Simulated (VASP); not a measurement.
Here is a VASP 6.6.1 calculation.

The input INCAR:

```
SYSTEM = Pt
ALGO     = Normal         ! electronic algorithm
EDIFF    = 1E-6           ! SCF threshold, eV
ENCUT    = 500            ! plane-wave cutoff, eV
GGA_COMPAT= .False.      
ISIF     = 2              ! what is computed and relaxed
ISMEAR   = 1              ! smearing method
LASPH    = .True.         ! aspherical terms in the spheres
LCHARG   = .True.         ! write CHGCAR
LELF     = .True.         ! ELF
LREAL    = .False.        ! projectors in reciprocal space
LVHAR    = .True.       
LWAVE    = .False.        ! write WAVECAR
NBANDS   = 11             ! bands
NELM     = 120            ! most SCF steps
PREC     = Accurate       ! precision mode
SIGMA    = 0.1            ! smearing width, eV
```

Contents of KPOINTS:

```
k-points
0
Gamma
  15 15 15
  0 0 0
```

The input POSCAR:

```
Pt
1.0
   -1.5842200000      1.5842200000      1.5842200000
    1.5842200000     -1.5842200000      1.5842200000
    1.5842200000      1.5842200000     -1.5842200000
Pt
1
Direct
    0.0000000000      0.0000000000      0.0000000000
```

Potentials or basis: VASP PAW LDA potentials, release 64 (Pt).

The run is started by

```bash
$ cat potpaw_LDA.64/Pt/POTCAR > POTCAR
$ mpirun -np 1 vasp_std > vasp.out
```

Problem. Predict the band gap on the k mesh.

Solution. Zero (bands 5 and 6 overlap by 2.04 eV).

Problem. Estimate the pressure.

Solution. -15.6 GPa.

Caveat: the cell stands under tension; spin-orbit coupling is left out, which moves the levels of the heavy elements.

Run time: the LDA single point behind this took 12 s on one MPI rank of Intel Xeon 8481C. The host was shared with other jobs.
